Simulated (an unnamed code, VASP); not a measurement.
One calculation of Al3Pt2, two programs

INCAR

```
PREC = Accurate
ENCUT = 500
EDIFF = 1E-6
ISMEAR = 0
SIGMA = 0.15
LREAL = False
LASPH = True
NELM = 120
ALGO = Normal
ISIF = 2
LWAVE = False
LCHARG = False
GGA = PS
NBANDS = 22
GGA_COMPAT = False
```

KPOINTS

```
regular mesh
0
Gamma
  12 12 8
```

The input POSCAR:

```
Al3Pt2
1.0
    4.3043612214      0.0000000000      0.0000000000
   -2.1521806107      3.7276861648      0.0000000000
    0.0000000000      0.0000000000      4.9375949985
Al Pt
3 2
Direct
   -0.0341785948     -0.0683571896      0.0000000000
    0.3383199690      0.6766399381      0.6465371122
    0.6716533024      0.3433066048      0.3534628878
    0.3350072196      0.6700144392      0.1644702453
    0.6683405530      0.3366811059      0.8355297547
```

Input for the unnamed code:

```yaml
crystal:
  lattice:
    - [4.3043612214, 0.0, 0.0]
    - [-2.1521806107, 3.7276861648, 0.0]
    - [0.0, 0.0, 4.9375949985]
  atoms:
    - { symbol: Al, position: [-0.0341785948, -0.0683571896, 0.0] }
    - { symbol: Al, position: [0.338319969, 0.6766399381, 0.6465371122] }
    - { symbol: Al, position: [0.6716533024, 0.3433066048, 0.3534628878] }
    - { symbol: Pt, position: [0.3350072196, 0.6700144392, 0.1644702453] }
    - { symbol: Pt, position: [0.668340553, 0.3366811059, 0.8355297547] }
basis:
  ecutwfc: 420
kpoints:
  mp_grid: { grid: [12, 12, 8] }
hamiltonian:
  xc: pbesol
scf:
  occupations: { method: gaussian, width: 0.15 }
output:
  forces: true
  stress: true
  eigenvalues: true
```

Change from the starting cell: mode 14 frozen in at -0.249 Å, strain +e along z and -e/2 along x and y -0.0467.

Alike in both runs: task single point; functional PBEsol; k mesh 12 × 12 × 8; occupations gaussian, width 0.15 eV; no spin polarisation.

```csv
,VASP,unnamed code
version,VASP 6.6.1,unnamed code
potentials or method,"VASP PAW PBE potentials, release 64 (Al, Pt)","scalar-relativistic, plane waves, PAW"
plane-wave cutoff (eV),500,420
valence electrons in the cell,29,45
```

|  | VASP | unnamed code | unnamed code less VASP |
| --- | --- | --- | --- |
| gap on the k mesh at the Fermi level (eV) | none | none | - |
| pressure (GPa) | 4.4 | 4.5 | +0.07 |
| traceless stress, the component that is largest in VASP (GPa) | 11.04 | 11.00 | -0.034 |
| rms of the force components (eV/Å) | 0.832 | 0.825 | -0.0061 |

VASP's potentials were made for PBE, not for PBEsol. Atom by atom the forces differ by 0.007 eV/Å (rms over components). A gap of «none» marks a metal or a gap that the smearing closes. VASP's potentials hold 29 valence electrons a cell and the unnamed code's 45, so a difference there can come from the potentials and not from the codes.

Spin-orbit coupling is off throughout.

Time and hardware:

|  | unnamed code | VASP |
| --- | --- | --- |
| wall time | 14 s | not given |
| run on | 4 threads | 1 core |
| processor | Arm Neoverse V2 | virtual AMD Turin |
| launch command | `dft run input.yaml --threads 4 --pin off --max-ram 8192MiB --backend cpu --events-out ev --progress --plain --runs-dir out` | `mpirun -np 1 vasp_std > vasp.out` |

Each time is that of a single run on a shared host, so it is rough. A run may also have computed things that aren't shown. The unnamed code was a development build.
